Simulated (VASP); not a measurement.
# GaN in VASP: single point with LDA

Aim: the single point of GaN with LDA.

Everything below comes from runs of VASP 6.6.1. Logs are shortened: lines on timing, memory, paths and dates and some standing lists are left out, and cuts for length are marked.

## 1. The cell of the first run

The cell holds a slab with vacuum, 2 atoms: a = 3.154 Å, b = 3.154 Å, c = 21.713 Å, α = 90.00°, β = 90.00°, γ = 120.00°.

## 2. Single point, LDA

The input, INCAR:

```
SYSTEM = GaN
PREC = Accurate
ENCUT = 520
EDIFF = 1E-6
ISMEAR = 0
SIGMA = 0.04
LREAL = .False.
LASPH = .True.
NELM = 120
ALGO = Normal
ISIF = 2
LWAVE = .False.
LCHARG = .False.
LDIPOL = .True.
IDIPOL = 3
DIPOL = 0.5 0.5 0.662
NBANDS = 16
GGA_COMPAT = .False.
NELMDL = -8
```

The input, KPOINTS:

```
regular mesh
0
Gamma
  12 12 1
  0 0 0
```

The input, POSCAR:

```
GaN
1.0
    3.1537363345      0.0000000000      0.0000000000
   -1.5768681672      2.7312157825      0.0000000000
    0.0000000000      0.0000000000     21.7130832732
Ga N
1 1
Direct
    1.0000000000      0.0000000000      0.6595094574
    0.3333333333      0.6666666667      0.6649044035
```

Potentials or basis: VASP PAW LDA potentials, release 64 (Ga_d, N).

Launch:

```
cat potpaw_LDA.64/Ga_d/POTCAR potpaw_LDA.64/N/POTCAR > POTCAR
mpirun -np 1 vasp_std > vasp.out
```

OUTCAR:

```text
SYSTEM = GaN
   PREC = Accurate
   ENCUT = 520
   EDIFF = 1E-6
   ISMEAR = 0
   LREAL = .False.
   LASPH = .True.
   NELM = 120
   ISIF = 2
   NELMDL = -8

 ion  position               nearest neighbor table
   1  0.000  0.000  0.660-   2 1.82   2 1.82   2 1.82
   2  0.333  0.667  0.665-   1 1.82   1 1.82   1 1.82

  LATTYP: Found a hexagonal cell.
 ALAT       =     3.1537363345
 C/A-ratio  =     6.8848758965

  Lattice vectors:

 A1 = (   3.1537363345,   0.0000000000,   0.0000000000)
 A2 = (  -1.5768681672,   2.7312157825,   0.0000000000)
 A3 = (   0.0000000000,   0.0000000000,  21.7130832732)

Analysis of symmetry for initial positions (statically):
=====================================================================
 Subroutine PRICEL returns:
 Original cell was already a primitive cell.

 Routine SETGRP: Setting up the symmetry group for a
 hexagonal supercell.

 Subroutine GETGRP returns: Found  6 space group operations
 (whereof  6 operations were pure point group operations)
 out of a pool of 24 trial point group operations.

The static configuration has the point symmetry C_3v.

Analysis of symmetry for dynamics (positions and initial velocities):
=====================================================================
 Subroutine PRICEL returns:
 Original cell was already a primitive cell.

 Routine SETGRP: Setting up the symmetry group for a
 hexagonal supercell.

 Subroutine GETGRP returns: Found  6 space group operations
 (whereof  6 operations were pure point group operations)
 out of a pool of 24 trial point group operations.

The dynamic configuration has the point symmetry C_3v.

 Subroutine INISYM returns: Found  6 space group operations
 (whereof  6 operations are pure point group operations),
 and found     1 'primitive' translations

----------------------------------------------------------------------------------------

                                     Primitive cell

  volume of cell :     187.0264

  direct lattice vectors                    reciprocal lattice vectors
     3.153736335  0.000000000  0.000000000     0.317084212  0.183068655  0.000000000
    -1.576868167  2.731215783  0.000000000     0.000000000  0.366137310  0.000000000
     0.000000000  0.000000000 21.713083273     0.000000000  0.000000000  0.046055182

  length of vectors
     3.153736335  3.153736334 21.713083273     0.366137310  0.366137310  0.046055182

  position of ions in fractional coordinates (direct lattice)
[... 77 lines left out ...]
   IBRION =     -1    ionic relax: 0-MD 1-quasi-New 2-CG
   NFREE  =      0    steps in history (QN), initial steepest desc. (CG)
   ISIF   =      2    stress and relaxation
   ISYM   =      2    0-nonsym 1-usesym 2-fastsym
   POTIM  = 0.5000    time-step for ionic-motion
   TEBEG  =    0.0;   TEEND  =   0.0 temperature during run
   PSTRESS=    0.0 pullay stress
   NELECT =      18.0000    total number of electrons
   NUPDOWN=      -1.0000    fix difference up-down
   EMIN   =  10.00;   EMAX   =-10.00  energy-range for DOS
   EFERMI =   0.00;   METHOD = LEGACY
   ISMEAR =     0;   SIGMA  =   0.04  broadening in eV -4-tet -1-fermi 0-gaus
   EFERMI_NEDOS =   21; number of points for ismear=-14 and -15
   IALGO  =     38    algorithm
   IMIX   =      4    mixing-type and parameters
     AMIX     =   0.40;   BMIX     =  1.00
     AMIX_MAG =   1.60;   BMIX_MAG =  1.00
  volume/ion in A,a.u.               =      93.51       631.06
  Fermi-wavevector in a.u.,A,eV,Ry     =   0.750236  1.417741  7.658099  0.562854
  Thomas-Fermi vector in A             =   1.846941
   LORBIT       =      0    0 simple, 1 ext, 2 COOP (PROOUT), +10 PAW based schemes
   GGA     = CA    functional components
   LHFCALC =     F    Hartree Fock is set to
   AEXX    =    0.0000 exact exchange contribution
   IVDW    =     0    specifies the selected vdW correction
   LEPSILON=     F    determine dielectric tensor
   LRPA    =     F    only Hartree local field effects (RPA)
 non-spin polarized calculation
 Gauss-broadening in eV      SIGMA  =   0.04
  energy-cutoff  :      520.00
  volume of cell :      187.03
 maximum number of plane-waves:      5062
 NGX is ok and might be reduce to    24
   NGX = 11   NGY = 11   NGZ = 81

 number of electron      18.0000009 magnetization

 dipolmoment           0.000000      0.000000      0.034422 electrons x Angstroem

 Free energy of the ion-electron system (eV)
  ---------------------------------------------------
  ext. energy  EPLUGINS =         0.00000000
  ---------------------------------------------------
  free energy    TOTEN  =       -12.91518920 eV

  energy without entropy =      -12.91518920  energy(sigma->0) =      -12.91518920

 E-fermi :  -4.1655     XC(G=0):  -2.1334

 val. band max:       -4.4000446410   @ k =   0.3333   0.3333   0.0000
 cond. band min:      -1.9821177486   @ k =   0.0000   0.0000   0.0000
 fundamental gap:      2.4179268924
 Fermi energy:        -4.1655444989

 k-point     1 :       0.0000    0.0000    0.0000
  band No.  band energies     occupation
      1     -19.7800      2.00000
      2     -17.8420      2.00000
      3     -17.8420      2.00000
      4     -17.5156      2.00000
      5     -17.5156      2.00000
      6     -16.8051      2.00000
[... 338 lines left out ...]
      3     -17.6353      2.00000
      4     -17.5907      2.00000
      5     -17.4878      2.00000
      6     -15.0847      2.00000
[... 8 lines left out ...]
     15       7.4410      0.00000
     16       7.4436      0.00000

------------------------ aborting loop because EDIFF is reached ----------------------------------------

 vacuum level on the upper side and lower side of the slab       (xc-potential included)         0.344        -0.361

  FORCE on cell =-STRESS in cart. coord.  units (eV):
  Direction    XX          YY          ZZ          XY          YZ          ZX
  --------------------------------------------------------------------------------------
  -------------------------------------------------------------------------------------
  Total        0.1596482      0.1596482     -0.0725248      0.0000000      0.0000000     -0.0000000
  in kB        1.3676397      1.3676397     -0.6212899      0.0000000      0.0000000     -0.0000000
  external PRESSURE =       0.7046632 kB  Pullay stress =       0.0000000 kB

 VOLUME and BASIS-vectors are now :
 -----------------------------------------------------------------------------
  energy-cutoff  :      520.00
  volume of cell :      187.03
      direct lattice vectors                 reciprocal lattice vectors
     3.153736335  0.000000000  0.000000000     0.317084212  0.183068655  0.000000000
    -1.576868167  2.731215783  0.000000000     0.000000000  0.366137310  0.000000000
     0.000000000  0.000000000 21.713083273     0.000000000  0.000000000  0.046055182

 POSITION                                       TOTAL-FORCE (eV/Angst)
 -----------------------------------------------------------------------------------
      0.00000      0.00000     14.31998         0.000000     -0.000000      0.483741
     -0.00000      1.82081     14.43712        -0.000000      0.000000     -0.483741
 -----------------------------------------------------------------------------------
    total drift:                                0.000002      0.000001      0.000384

  FREE ENERGIE OF THE ION-ELECTRON SYSTEM (eV)
  ---------------------------------------------------
  free  energy   TOTEN  =       -12.9151891985 eV

  energy  without entropy=      -12.9151891985  energy(sigma->0) =      -12.91518920

 vacuum level on the upper side and lower side of the slab         1.615         0.892
```

OSZICAR:

```text
N       E                     dE             d eps       ncg     rms          rms(c)
DAV:   1     0.119790089734E+03    0.11979E+03   -0.78465E+03   608   0.946E+02
DAV:   2     0.395168907189E+01   -0.11584E+03   -0.10805E+03   744   0.225E+02
DAV:   3    -0.152063952718E+02   -0.19158E+02   -0.18968E+02   720   0.900E+01
[... 20 lines left out ...]
DAV:  24    -0.129152220523E+02    0.34724E-04   -0.33728E-05   760   0.625E-02    0.562E-02
DAV:  25    -0.129151984041E+02    0.23648E-04   -0.39666E-05   896   0.768E-02    0.307E-02
DAV:  26    -0.129151879428E+02    0.10461E-04   -0.24854E-05   848   0.603E-02    0.119E-02
DAV:  27    -0.129151882029E+02   -0.26015E-06   -0.14778E-05   832   0.389E-02    0.311E-03
DAV:  28    -0.129151891985E+02   -0.99556E-06   -0.11500E-06   704   0.754E-03
   1 F= -.12915189E+02 E0= -.12915189E+02  d E =-.371457E-18
```

stdout:

```text
POSCAR found type information on POSCAR GaN
 POSCAR found :  2 types and       2 ions
 scaLAPACK will be used
 LDA part: xc-table for (Slater(with rela. corr.)+CA(PZ))
 , standard interpolation
 POSCAR, INCAR and KPOINTS ok, starting setup
 FFT: planning ... GRIDC
 FFT: planning ... GRID_SOFT
 FFT: planning ... GRID
 WAVECAR not read
 entering main loop
```

It took 80 s on 1 thread of AMD EPYC 7R13 (Zen 3), shared host; peak memory 0.22 GiB.

Results:

```yaml
Free_energy: -12.9152 eV
Largest_force: 0.484 eV/Å
Band_gap_on_the_k_mesh: 2.42 eV (least direct gap 2.60 eV)
```

Forces in eV/Å, atoms in the order of the input:
```
Ga   0.000  0.000  0.484
N    0.000  0.000 -0.484
```

Levels at points of the mesh, in eV from the valence-band top:
```csv
k point,band 6,band 7,band 8,band 9,band 10,band 11,band 12,band 13
"(0.00, 0.00, 0.00)",-12.41,-2.80,-0.18,-0.18,2.42,4.93,5.54,5.92
"(0.50, 0.00, 0.00)",-11.11,-6.26,-2.10,-0.37,4.57,5.58,8.50,9.33
```
